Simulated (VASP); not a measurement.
# EuO (Fm-3m) in VASP: density of states with PBE

Aim: the density of states of EuO with PBE.

Program: VASP 6.6.1. These are calculated values, not measurements. Logs are shortened: lines on timing, memory, paths and dates and some standing lists are left out, and cuts for length are marked.

## 1. The cell of the first run

Symmetry: Fm-3m, No. 225, cubic system. Conventional cell: a = 5.061 Å, b = 5.061 Å, c = 5.061 Å, α = 90.00°, β = 90.00°, γ = 90.00°. Eu (site symmetry m-3m) has 6 O at 2.53 Å within 3.3 Å. Within 3.3 Å of O (site symmetry m-3m) lie 6 Eu at 2.53 Å.

## 2. Density of states, PBE, collinear spin, ferromagnetic start

The input, POSCAR:

```
EuO
1.0
    0.0000000000      2.5302957962      2.5302957962
    2.5302957962      0.0000000000      2.5302957962
    2.5302957962      2.5302957962      0.0000000000
Eu O
1 1
Direct
    0.0000000000      0.0000000000      0.0000000000
    0.5000000000      0.5000000000      0.5000000000
```

The input, INCAR.step1:

```
PREC = Accurate
ENCUT = 520
EDIFF = 1E-6
ISMEAR = 0
SIGMA = 0.05
LREAL = False
LASPH = True
NELM = 200
ALGO = Normal
ISIF = 2
LWAVE = False
LCHARG = True
ISPIN = 2
MAGMOM = 7.24 0
LMAXMIX = 6
GGA = PE
NBANDS = 22
GGA_COMPAT = False
NEDOS = 2001
LORBIT = 11
```

The input, KPOINTS.step1:

```
regular mesh
0
Gamma
  12 12 12
```

The input, INCAR.step2:

```
PREC = Accurate
ENCUT = 520
EDIFF = 1E-6
ISMEAR = -5
SIGMA = 0.05
LREAL = False
LASPH = True
NELM = 200
ALGO = Normal
ISIF = 2
LWAVE = False
LCHARG = False
ISPIN = 2
MAGMOM = 7.24 0
LORBIT = 10
LMAXMIX = 6
GGA = PE
NBANDS = 22
NEDOS = 1001
ICHARG = 11
GGA_COMPAT = False
```

The input, KPOINTS.step2:

```
regular mesh
0
Gamma
  18 18 18
```

Potentials or basis: VASP PAW PBE potentials, release 64 (Eu, O).

Launch:

```sh
$ cat potpaw_PBE.64/Eu/POTCAR potpaw_PBE.64/O/POTCAR > POTCAR
$ cp INCAR.step1 INCAR
$ cp KPOINTS.step1 KPOINTS
$ mpirun -np 1 vasp_std > vasp.out
$ cp INCAR.step2 INCAR
$ cp KPOINTS.step2 KPOINTS
$ mpirun -np 1 vasp_std > vasp.out
```

OUTCAR:

```text
PREC = Accurate
   ENCUT = 520
   EDIFF = 1E-6
   ISMEAR = -5
   LREAL = False
   LASPH = True
   NELM = 200
   ISIF = 2
   ISPIN = 2
   LORBIT = 10
   GGA = PE
   ICHARG = 11

 ion  position               nearest neighbor table
   1  0.000  0.000  0.000-   2 2.53   2 2.53   2 2.53   2 2.53   2 2.53   2 2.53
   2  0.500  0.500  0.500-   1 2.53   1 2.53   1 2.53   1 2.53   1 2.53   1 2.53

  LATTYP: Found a face centered cubic cell.
 ALAT       =     5.0605915924

  Lattice vectors:

 A1 = (   0.0000000000,   2.5302957962,   2.5302957962)
 A2 = (   2.5302957962,   0.0000000000,   2.5302957962)
 A3 = (   2.5302957962,   2.5302957962,   0.0000000000)

Analysis of symmetry for initial positions (statically):
=====================================================================
 Subroutine PRICEL returns:
 Original cell was already a primitive cell.

 Routine SETGRP: Setting up the symmetry group for a
 face centered cubic supercell.

 Subroutine GETGRP returns: Found 48 space group operations
 (whereof 48 operations were pure point group operations)
 out of a pool of 48 trial point group operations.

The static configuration has the point symmetry O_h .

Analysis of symmetry for dynamics (positions and initial velocities):
=====================================================================
 Subroutine PRICEL returns:
 Original cell was already a primitive cell.

 Routine SETGRP: Setting up the symmetry group for a
 face centered cubic supercell.

 Subroutine GETGRP returns: Found 48 space group operations
 (whereof 48 operations were pure point group operations)
 out of a pool of 48 trial point group operations.

The dynamic configuration has the point symmetry O_h .

Analysis of structural, dynamic, and magnetic symmetry:
=====================================================================
 Subroutine PRICEL returns:
 Original cell was already a primitive cell.

 Routine SETGRP: Setting up the symmetry group for a
 face centered cubic supercell.

 Subroutine GETGRP returns: Found 48 space group operations
 (whereof 48 operations were pure point group operations)
 out of a pool of 48 trial point group operations.

The overall configuration has the point symmetry O_h .

 Subroutine INISYM returns: Found 48 space group operations
 (whereof 48 operations are pure point group operations),
 and found     1 'primitive' translations

----------------------------------------------------------------------------------------

                                     Primitive cell

[... 115 lines left out ...]
  Thomas-Fermi vector in A             =   2.576847
   LORBIT       =     10    0 simple, 1 ext, 2 COOP (PROOUT), +10 PAW based schemes
   GGA     = PE    functional components
   LHFCALC =     F    Hartree Fock is set to
   AEXX    =    0.0000 exact exchange contribution
   IVDW    =     0    specifies the selected vdW correction
   LEPSILON=     F    determine dielectric tensor
   LRPA    =     F    only Hartree local field effects (RPA)
 spin polarized calculation
 Fermi weights with tetrahedron method with Bloechl corrections
  energy-cutoff  :      520.00
  volume of cell :       32.40
 maximum number of plane-waves:       895

 number of electron      22.9999996 magnetization       6.9548940

 Free energy of the ion-electron system (eV)
  ---------------------------------------------------
  ext. energy  EPLUGINS =         0.00000000
  ---------------------------------------------------
  free energy    TOTEN  =       -22.03857509 eV

  energy without entropy =      -22.03857509  energy(sigma->0) =      -22.03857509

 E-fermi :   5.0108     XC(G=0): -11.1317

 val. band max:        5.0162028392   @ k =   0.1667   0.1667   0.0000
 cond. band min:       4.9820013679   @ k =  -0.4444   0.4444   0.0000
 fundamental gap:     -0.0342014714
 Fermi energy:         5.0108063034

 spin component 1

 k-point     1 :       0.0000    0.0000    0.0000
  band No.  band energies     occupation
      1     -36.4903      1.00000
      2     -14.8293      1.00000
      3     -14.8293      1.00000
      4     -14.8293      1.00000
      5     -13.9033      1.00000
      6       1.0045      1.00000
[... 589 lines left out ...]
     21      10.8389      0.00000
     22      17.1615      0.00000

 [... further k-points ...]

 spin component 2

 k-point     1 :       0.0000    0.0000    0.0000
  band No.  band energies     occupation
      1     -33.4545      1.00000
      2     -13.9735      1.00000
      3     -12.5337      1.00000
      4     -12.5337      1.00000
      5     -12.5337      1.00000
      6       1.0933      1.00000
[... 589 lines left out ...]
     21      11.9669      0.00000
     22      18.8886      0.00000

 [... further k-points ...]

------------------------ aborting loop because EDIFF is reached ----------------------------------------

  FORCE on cell =-STRESS in cart. coord.  units (eV):
  Direction    XX          YY          ZZ          XY          YZ          ZX
  --------------------------------------------------------------------------------------
  -------------------------------------------------------------------------------------
  Total       -0.0068424     -0.0068424     -0.0068424      0.0000000     -0.0000000      0.0000000
  in kB       -0.3383574     -0.3383574     -0.3383574      0.0000000     -0.0000000      0.0000000
  external PRESSURE =      -0.3383574 kB  Pullay stress =       0.0000000 kB

 VOLUME and BASIS-vectors are now :
 -----------------------------------------------------------------------------
  energy-cutoff  :      520.00
  volume of cell :       32.40
      direct lattice vectors                 reciprocal lattice vectors
     0.000000000  2.530295796  2.530295796    -0.197605355  0.197605355  0.197605355
     2.530295796  0.000000000  2.530295796     0.197605355 -0.197605355  0.197605355
     2.530295796  2.530295796  0.000000000     0.197605355  0.197605355 -0.197605355

 POSITION                                       TOTAL-FORCE (eV/Angst)
 -----------------------------------------------------------------------------------
      0.00000      0.00000      0.00000         0.000000      0.000000      0.000000
      2.53030      2.53030      2.53030        -0.000000      0.000000     -0.000000
 -----------------------------------------------------------------------------------
    total drift:                                0.000000      0.000000      0.000000

  FREE ENERGIE OF THE ION-ELECTRON SYSTEM (eV)
  ---------------------------------------------------
  free  energy   TOTEN  =       -22.0385750881 eV

  energy  without entropy=      -22.0385750881  energy(sigma->0) =      -22.03857509

 total charge

# of ion       s       p       d       f       tot
--------------------------------------------------
    1        2.033   5.769   0.427   6.602  14.831
    2        1.556   3.409   0.000   0.000   4.965
--------------------------------------------------
tot          3.589   9.178   0.427   6.602  19.797

 magnetization (x)

# of ion       s       p       d       f       tot
--------------------------------------------------
    1       -0.012  -0.105   0.152   6.544   6.579
    2       -0.004  -0.093   0.000   0.000  -0.097
--------------------------------------------------
tot         -0.016  -0.198   0.152   6.544   6.482
```

OUTCAR.step1:

```text
PREC = Accurate
   ENCUT = 520
   EDIFF = 1E-6
   ISMEAR = 0
   LREAL = False
   LASPH = True
   NELM = 200
   ISIF = 2
[... 1452 lines left out ...]
 total charge

# of ion       s       p       d       f       tot
--------------------------------------------------
    1        2.033   5.769   0.428   6.601  14.830
    2        1.556   3.409   0.000   0.000   4.965
--------------------------------------------------
tot          3.589   9.179   0.428   6.601  19.796

 magnetization (x)

# of ion       s       p       d       f       tot
--------------------------------------------------
    1       -0.012  -0.105   0.152   6.543   6.577
    2       -0.004  -0.093   0.000   0.000  -0.097
--------------------------------------------------
tot         -0.016  -0.198   0.152   6.543   6.480
```

Wall time 3.7 min (1 thread of AMD EPYC 9R45 (Zen 5), shared host); peak memory 0.32 GiB.

What came out:

* Net moment: 6.95 μB per cell
* Site moments: Eu +6.58; O -0.10 μB
* Valence electrons inside the program's atomic spheres: Eu 14.83; O 4.96

Levels at points of the mesh, in eV from the Fermi level:
Spin up:
| k point | band 11 | band 12 | band 13 | band 14 | band 15 | band 16 | band 17 | band 18 | band 19 | band 20 |
| --- | --- | --- | --- | --- | --- | --- | --- | --- | --- | --- |
| (0.00, 0.00, 0.00) | -0.24 | -0.24 | -0.19 | 0.10 | 0.10 | 0.10 | 1.61 | 1.61 | 1.61 | 3.96 |
| (0.50, 0.00, 0.00) | -0.51 | -0.28 | -0.28 | -0.27 | -0.23 | 2.32 | 4.51 | 4.51 | 5.03 | 7.98 |
| (0.50, 0.50, 0.00) | -0.40 | -0.37 | -0.37 | -0.29 | -0.02 | -0.02 | 3.65 | 5.93 | 6.86 | 6.86 |
Spin down:
| k point | band 4 | band 5 | band 6 | band 7 | band 8 | band 9 | band 10 | band 11 | band 12 | band 13 |
| --- | --- | --- | --- | --- | --- | --- | --- | --- | --- | --- |
| (0.00, 0.00, 0.00) | -17.54 | -17.54 | -3.92 | -3.92 | -3.92 | 0.93 | 2.73 | 2.73 | 2.73 | 3.63 |
| (0.50, 0.00, 0.00) | -17.65 | -16.29 | -5.98 | -5.06 | -5.06 | 3.16 | 3.68 | 4.11 | 4.11 | 4.52 |
| (0.50, 0.50, 0.00) | -18.03 | -18.03 | -3.84 | -3.82 | -3.82 | -0.36 | 4.16 | 4.24 | 4.37 | 4.37 |

Caveat: spin-orbit coupling is left out, which moves the levels of the heavy elements; a cell with one magnetic atom can't hold antiferromagnetic order, which such compounds often take; without U or exact exchange the f levels are misplaced, which can close gaps and shift moments and volumes; tetrahedron occupations give inexact forces and stress in metals.
